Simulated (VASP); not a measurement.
# MnO (R-3m) in VASP: notebook

Runs on MnO. Level: PBE. Tasks: single point, relaxation of shape and atoms at fixed volume.

Everything below comes from runs of VASP 6.6.1. Logs are shortened: lines on timing, memory, paths and dates and some standing lists are left out, and cuts for length are marked.

## (1) The cell of the first run

It takes space group R-3m (No. 166, trigonal). The conventional cell has a = 3.123 Å, b = 3.123 Å, c = 6.224 Å, α = 90.00°, β = 90.00°, γ = 120.00°. Within 2.8 Å of Mn (site symmetry -3m) lie 6 O at 2.08 Å and 6 Mn at 2.75 Å. O (site symmetry -3m) has 6 Mn at 2.08 Å and 6 O at 2.75 Å within 2.8 Å.

## (2) Single point, PBE (8.76 Å³/atom)

The input, INCAR:

```
SYSTEM = MnO
PREC = Accurate ; ENCUT = 700
EDIFF = 1E-6 ; ISMEAR = 0
SIGMA = 0.05 ; LREAL = .FALSE.
LASPH = .TRUE. ; NELM = 120
ALGO = Normal ; ISIF = 2
LWAVE = .FALSE. ; LCHARG = .FALSE.
GGA = PE ; NBANDS = 18
GGA_COMPAT = .FALSE.
```

The input, KPOINTS:

```
regular mesh
0
G
  14 14 14
  0 0 0
```

The input, POSCAR:

```
MnO
1.0
    1.5616745271      0.9016332100      2.0746116320
   -1.5616745271      0.9016332100      2.0746116320
    0.0000000000     -1.8032664159      2.0746116338
Mn O
1 1
Direct
    1.0000000000      0.0000000000      0.0000000000
    0.5000000000      0.5000000000      0.5000000000
```

Potentials or basis: VASP PAW PBE potentials, release 64 (Mn_sv, O).

Started as:

```console
$ cat potpaw_PBE.64/Mn_sv/POTCAR potpaw_PBE.64/O/POTCAR > POTCAR
$ mpirun -np 1 vasp_std > vasp.out
```

OUTCAR:

```text
SYSTEM = MnO
   PREC = Accurate
   ENCUT = 700
   EDIFF = 1E-6
   ISMEAR = 0
   LREAL = .FALSE.
   LASPH = .TRUE.
   NELM = 120
   ISIF = 2
   GGA = PE

 ion  position               nearest neighbor table
   1  0.000  0.000  0.000-   2 2.08   2 2.08   2 2.08   2 2.08   2 2.08   2 2.08
   2  0.500  0.500  0.500-   1 2.08   1 2.08   1 2.08   1 2.08   1 2.08   1 2.08

  LATTYP: Found a trigonal (rhomboedric) cell.
 ALAT       =     2.7487784919
 COS(alpha) =     0.3544475100

  Lattice vectors:

 A1 = (   1.5616745271,   0.9016332100,   2.0746116320)
 A2 = (  -1.5616745271,   0.9016332100,   2.0746116320)
 A3 = (   0.0000000000,  -1.8032664159,   2.0746116338)

Analysis of symmetry for initial positions (statically):
=====================================================================
 Subroutine PRICEL returns:
 Original cell was already a primitive cell.

 Routine SETGRP: Setting up the symmetry group for a
 trigonal (rhombohedral) supercell.

 Subroutine GETGRP returns: Found 12 space group operations
 (whereof 12 operations were pure point group operations)
 out of a pool of 12 trial point group operations.

The static configuration has the point symmetry D_3d.

Analysis of symmetry for dynamics (positions and initial velocities):
=====================================================================
 Subroutine PRICEL returns:
 Original cell was already a primitive cell.

 Routine SETGRP: Setting up the symmetry group for a
 trigonal (rhombohedral) supercell.

 Subroutine GETGRP returns: Found 12 space group operations
 (whereof 12 operations were pure point group operations)
 out of a pool of 12 trial point group operations.

The dynamic configuration has the point symmetry D_3d.

 Subroutine INISYM returns: Found 12 space group operations
 (whereof 12 operations are pure point group operations),
 and found     1 'primitive' translations

----------------------------------------------------------------------------------------

                                     Primitive cell

  volume of cell :      17.5270

  direct lattice vectors                    reciprocal lattice vectors
     1.561674527  0.901633210  2.074611632     0.320169146  0.184849743  0.160672642
    -1.561674527  0.901633210  2.074611632    -0.320169146  0.184849743  0.160672642
     0.000000000 -1.803266416  2.074611634     0.000000000 -0.369699485  0.160672643

  length of vectors
     2.748778492  2.748778492  2.748778492     0.403104711  0.403104711  0.403104711

  position of ions in fractional coordinates (direct lattice)
     0.000000000  0.000000000  0.000000000
     0.500000000  0.500000000  0.500000000

  ion indices of the primitive-cell ions
   primitive index   ion index
                 1           1
                 2           2

----------------------------------------------------------------------------------------

 KPOINTS: regular mesh

Automatic generation of k-mesh.
 Grid dimensions read from file:
 generate k-points for:   14   14   14

 Generating k-lattice:

  Cartesian coordinates                     Fractional coordinates (reciprocal lattice)
     0.022869225  0.013203553  0.011476617     0.071428571  0.000000000  0.000000000
    -0.022869225  0.013203553  0.011476617     0.000000000  0.071428571  0.000000000
     0.000000000 -0.026407106  0.011476617     0.000000000  0.000000000  0.071428571

  Length of vectors
     0.028793194  0.028793194  0.028793194

  Shift w.r.t. Gamma in fractional coordinates (k-lattice)
     0.000000000  0.000000000  0.000000000

 Subroutine IBZKPT returns following result:
 ===========================================

 Found    288 irreducible k-points:

 Following reciprocal coordinates:
            Coordinates               Weight
  0.000000  0.000000  0.000000      1.000000
  0.071429  0.000000  0.000000      6.000000
  0.142857  0.000000  0.000000      6.000000
  0.214286  0.000000  0.000000      6.000000
  0.285714  0.000000  0.000000      6.000000
  0.357143  0.000000  0.000000      6.000000
[... 16 lines left out ...]
  0.214286  0.142857  0.000000     12.000000
  0.285714  0.142857  0.000000     12.000000
 [... further k-points ...]
   k-points           NKPTS =    288   k-points in BZ     NKDIM =    288   number of bands    NBANDS=     18
   number of dos      NEDOS =    301   number of ions     NIONS =      2
   total plane-waves  NPLWV =  13824
   dimension x,y,z NGX =    24 NGY =   24 NGZ =   24
   dimension x,y,z NGXF=    48 NGYF=   48 NGZF=   48
   ions per type =               1   1
   NGX,Y,Z   is equivalent  to a cutoff of  14.52, 14.52, 14.52 a.u.
   NGXF,Y,Z  is equivalent  to a cutoff of  29.03, 29.03, 29.03 a.u.
 SYSTEM =  MnO
   PREC   = accura    normal or accurate (medium, high low for compatibility)
   ISTART =      0    job   : 0-new  1-cont  2-samecut
   ICHARG =      2    charge: 1-file 2-atom 10-const
   ISPIN  =      1    spin polarized calculation?
   LNONCOLLINEAR =      F non collinear calculations
   LSORBIT =      F    spin-orbit coupling
   LASPH  =      T    aspherical Exc in radial PAW
   ENCUT  =  700.0 eV  51.45 Ry    7.17 a.u.   5.93  5.93  5.93*2*pi/ulx,y,z
   NELM   =    120;   NELMIN=  2; NELMDL= -5     # of ELM steps
   EDIFF  = 0.1E-05   stopping-criterion for ELM
   LREAL  =      F    real-space projection
[... 7 lines left out ...]
   TEBEG  =    0.0;   TEEND  =   0.0 temperature during run
   PSTRESS=    0.0 pullay stress
   NELECT =      21.0000    total number of electrons
   NUPDOWN=      -1.0000    fix difference up-down
   EMIN   =  10.00;   EMAX   =-10.00  energy-range for DOS
   EFERMI =   0.00;   METHOD = LEGACY
   ISMEAR =     0;   SIGMA  =   0.05  broadening in eV -4-tet -1-fermi 0-gaus
   EFERMI_NEDOS =   21; number of points for ismear=-14 and -15
   IALGO  =     38    algorithm
   IMIX   =      4    mixing-type and parameters
     AMIX     =   0.40;   BMIX     =  1.00
     AMIX_MAG =   1.60;   BMIX_MAG =  1.00
  volume/ion in A,a.u.               =       8.76        59.14
  Fermi-wavevector in a.u.,A,eV,Ry     =   1.738782  3.285821 41.135342  3.023362
  Thomas-Fermi vector in A             =   2.811748
   LORBIT       =      0    0 simple, 1 ext, 2 COOP (PROOUT), +10 PAW based schemes
   GGA     = PE    functional components
   LHFCALC =     F    Hartree Fock is set to
   AEXX    =    0.0000 exact exchange contribution
   IVDW    =     0    specifies the selected vdW correction
   LEPSILON=     F    determine dielectric tensor
   LRPA    =     F    only Hartree local field effects (RPA)
 non-spin polarized calculation
 Gauss-broadening in eV      SIGMA  =   0.05
  energy-cutoff  :      700.00
  volume of cell :       17.53
 maximum number of plane-waves:       764
   NGX = 11   NGY = 11   NGZ = 11

 number of electron      21.0000010 magnetization

 Free energy of the ion-electron system (eV)
  ---------------------------------------------------
  ext. energy  EPLUGINS =         0.00000000
  ---------------------------------------------------
  free energy    TOTEN  =       -15.07294356 eV

  energy without entropy =      -15.06829925  energy(sigma->0) =      -15.07062141

 E-fermi :  12.1499     XC(G=0): -13.4336

 val. band max:       12.1489883010   @ k =   0.5000   0.4286  -0.0000
 cond. band min:      12.1512651848   @ k =  -0.2857   0.4286   0.2143
 fundamental gap:      0.0022768838
 Fermi energy:        12.1498600673

 k-point     1 :       0.0000    0.0000    0.0000
  band No.  band energies     occupation
      1     -67.4532      2.00000
      2     -36.2335      2.00000
      3     -36.2335      2.00000
      4     -35.9931      2.00000
      5      -9.8316      2.00000
      6       7.3240      2.00000
[... 10 lines left out ...]
     17      29.8594      0.00000
     18      35.7121      0.00000

 k-point     2 :       0.0714    0.0000    0.0000
  band No.  band energies     occupation
      1     -67.4521      2.00000
      2     -36.2401      2.00000
      3     -36.2333      2.00000
      4     -35.9967      2.00000
      5      -9.7734      2.00000
      6       6.9665      2.00000
[... 10 lines left out ...]
     17      30.3361      0.00000
     18      34.9118      0.00000

 k-point     3 :       0.1429    0.0000    0.0000
  band No.  band energies     occupation
      1     -67.4492      2.00000
      2     -36.2595      2.00000
      3     -36.2327      2.00000
      4     -36.0063      2.00000
      5      -9.6063      2.00000
      6       6.0886      2.00000
[... 10 lines left out ...]
     17      31.2294      0.00000
     18      34.1148      0.00000

 k-point     4 :       0.2143    0.0000    0.0000
  band No.  band energies     occupation
      1     -67.4450      2.00000
      2     -36.2893      2.00000
      3     -36.2319      2.00000
      4     -36.0181      2.00000
      5      -9.3539      2.00000
      6       5.0404      2.00000
[... 10 lines left out ...]
     17      32.1770      0.00000
     18      33.2663      0.00000

 k-point     5 :       0.2857    0.0000    0.0000
  band No.  band energies     occupation
      1     -67.4403      2.00000
      2     -36.3243      2.00000
      3     -36.2310      2.00000
      4     -36.0290      2.00000
      5      -9.0557      2.00000
      6       4.0409      2.00000
[... 10 lines left out ...]
     17      32.1194      0.00000
     18      33.2578      0.00000

 k-point     6 :       0.3571    0.0000    0.0000
  band No.  band energies     occupation
      1     -67.4361      2.00000
      2     -36.3572      2.00000
      3     -36.2302      2.00000
      4     -36.0372      2.00000
      5      -8.7674      2.00000
      6       3.2213      2.00000
[... 307 lines left out ...]
 k-point    21 :      -0.0714    0.0714    0.0000
  band No.  band energies     occupation
      1     -67.4508      2.00000
      2     -36.2478      2.00000
      3     -36.2359      2.00000
      4     -36.0000      2.00000
      5      -9.6886      2.00000
      6       6.4712      2.00000
[... 10 lines left out ...]
     17      31.0319      0.00000
     18      34.1383      0.00000

 k-point    22 :       0.1429    0.1429    0.0000
  band No.  band energies     occupation
      1     -67.4463      2.00000
      2     -36.2512      2.00000
      3     -36.2482      2.00000
      4     -36.0224      2.00000
      5      -9.5113      2.00000
      6       5.7661      2.00000
[... 10 lines left out ...]
     17      30.3133      0.00000
     18      32.6784      0.00000

 k-point    23 :       0.2143    0.1429    0.0000
  band No.  band energies     occupation
      1     -67.4426      2.00000
      2     -36.2744      2.00000
      3     -36.2464      2.00000
      4     -36.0357      2.00000
      5      -9.3263      2.00000
      6       5.1261      2.00000
[... 10 lines left out ...]
     17      29.8017      0.00000
     18      32.2272      0.00000

 k-point    24 :       0.2857    0.1429    0.0000
  band No.  band energies     occupation
      1     -67.4381      2.00000
      2     -36.3062      2.00000
      3     -36.2443      2.00000
      4     -36.0473      2.00000
      5      -9.0830      2.00000
      6       4.3915      2.00000
[... 10 lines left out ...]
     17      30.0901      0.00000
     18      31.7517      0.00000

 [... further k-points ...]

------------------------ aborting loop because EDIFF is reached ----------------------------------------

  FORCE on cell =-STRESS in cart. coord.  units (eV):
  Direction    XX          YY          ZZ          XY          YZ          ZX
  --------------------------------------------------------------------------------------
  -------------------------------------------------------------------------------------
  Total       -1.0907216     -1.0907216     -1.0699109      0.0000000      0.0000000      0.0000000
  in kB      -99.7047897    -99.7047897    -97.8024438      0.0000000      0.0000000      0.0000000
  external PRESSURE =     -99.0706744 kB  Pullay stress =       0.0000000 kB

 VOLUME and BASIS-vectors are now :
 -----------------------------------------------------------------------------
  energy-cutoff  :      700.00
  volume of cell :       17.53
      direct lattice vectors                 reciprocal lattice vectors
     1.561674527  0.901633210  2.074611632     0.320169146  0.184849743  0.160672642
    -1.561674527  0.901633210  2.074611632    -0.320169146  0.184849743  0.160672642
     0.000000000 -1.803266416  2.074611634     0.000000000 -0.369699485  0.160672643

 POSITION                                       TOTAL-FORCE (eV/Angst)
 -----------------------------------------------------------------------------------
      0.00000      0.00000      0.00000         0.000000      0.000000     -0.000000
      0.00000      0.00000      3.11192        -0.000000     -0.000000      0.000000
 -----------------------------------------------------------------------------------
    total drift:                               -0.000000     -0.000000     -0.000000

  FREE ENERGIE OF THE ION-ELECTRON SYSTEM (eV)
  ---------------------------------------------------
  free  energy   TOTEN  =       -15.0729435568 eV

  energy  without entropy=      -15.0682992544  energy(sigma->0) =      -15.07062141
```

Wall time 50 s (1 thread of Intel Xeon Platinum 8488C (Sapphire Rapids), shared host); peak memory 0.24 GiB.

What came out:

```
Free energy            : -15.0729 eV
Pressure               : -9.9 GPa
Band gap on the k mesh : zero (an odd number of electrons rules out a gap without spin polarisation)
```

Stress tensor (GPa, compression positive):
```
-9.97  0.00  0.00
 0.00 -9.97  0.00
 0.00  0.00 -9.78
```

Levels at points of the mesh, in eV from the Fermi level:
```
           k point  band 8  band 9  band 10  band 11  band 12  band 13
(0.00, 0.00, 0.00)   -3.88   -2.34    -2.34    -1.00    -0.73    -0.73
(0.50, 0.00, 0.00)   -5.72   -1.07    -0.81     0.71     1.84     2.31
(0.50, 0.50, 0.00)   -4.88   -3.37    -0.46    -0.01     0.26     0.50
(0.50, 0.50, 0.50)   -7.76    0.25     0.25     0.42     2.57     2.57
```

Caveat: the cell stands under tension; an odd number of electrons without spin polarisation forces a metal; a magnetic or distorted state may lie lower; the run has no spin polarisation; semilocal functionals often make such compounds metallic where correlation or magnetic order opens a gap, which also shifts bond lengths. Spin polarisation is off, so any magnetic state and its effect on volume and gap are missing.

## (3) Relaxation of shape and atoms at fixed volume, PBE (8.76 Å³/atom)

The input, INCAR:

```
SYSTEM = MnO
  PREC = Accurate
  ENCUT = 600
  EDIFF = 1E-7
  ISMEAR = 0
  SIGMA = 0.05
  LREAL = .FALSE.
  LASPH = .TRUE.
  NELM = 80
  ALGO = Normal
  ISIF = 4
  LWAVE = .FALSE.
  LCHARG = .FALSE.
  GGA = PE
  IBRION = 2
  NSW = 60
  EDIFFG = -0.01
```

KPOINTS is that of step 2.

The input, POSCAR:

```
MnO
1.0
    1.5644190018      0.9032177332      2.0673389961
   -1.5644190018      0.9032177332      2.0673389961
    0.0000000000     -1.8064354623      2.0673389979
Mn O
1 1
Direct
    1.0000000000      0.0000000000      0.0000000000
    0.5000000000      0.5000000000      0.5000000000
```

Potentials or basis: VASP PAW PBE potentials, release 64 (Mn_pv, O).

Started as:

```console
$ cat potpaw_PBE.64/Mn_pv/POTCAR potpaw_PBE.64/O/POTCAR > POTCAR
$ mpirun -np 1 vasp_std > vasp.out
```

It took 98 s on 1 thread of Intel Xeon Platinum 8259CL at 2.50GHz (Skylake/Cascade Lake), shared host; peak memory 0.21 GiB.

The run converged. Its results:

* Free energy: -14.9752 eV
* Energy gained by relaxing: 0.1 meV/atom
* Ionic steps: 3
* Pressure after relaxing: -8.4 GPa
* Band gap on the k mesh: zero (an odd number of electrons rules out a gap without spin polarisation)

The path:
| step | energy change (eV) | largest force (eV/Å) | pressure (GPa) | volume (Å³) |
| --- | --- | --- | --- | --- |
| 1 | 0.0000 | 0.0000 | -8.51 | 17.53 |
| 2 | -0.0001 | 0.0000 | -8.46 | 17.53 |
| 3 | -0.0002 | 0.0000 | -8.37 | 17.53 |

Final structure:
```xyz
2
Lattice="1.5617 0.9016 2.0747 -1.5617 0.9016 2.0747 0.0000 -1.8032 2.0747" Properties=species:S:1:pos:R:3 pbc="T T T"
Mn    0.0000    0.0000    0.0000
O     0.0000    0.0000    3.1120
```

Levels at points of the mesh, in eV from the Fermi level:
| k point | band 7 | band 8 | band 9 | band 10 | band 11 | band 12 |
| --- | --- | --- | --- | --- | --- | --- |
| (0.00, 0.00, 0.00) | -3.85 | -2.33 | -2.33 | -0.99 | -0.73 | -0.73 |
| (0.50, 0.00, 0.00) | -5.70 | -1.07 | -0.80 | 0.71 | 1.83 | 2.31 |
| (0.50, 0.50, 0.00) | -4.85 | -3.36 | -0.46 | -0.01 | 0.25 | 0.50 |
| (0.50, 0.50, 0.50) | -7.73 | 0.24 | 0.24 | 0.42 | 2.57 | 2.57 |

Caveat: an odd number of electrons without spin polarisation forces a metal; a magnetic or distorted state may lie lower; the run has no spin polarisation; semilocal functionals often make such compounds metallic where correlation or magnetic order opens a gap, which also shifts bond lengths.
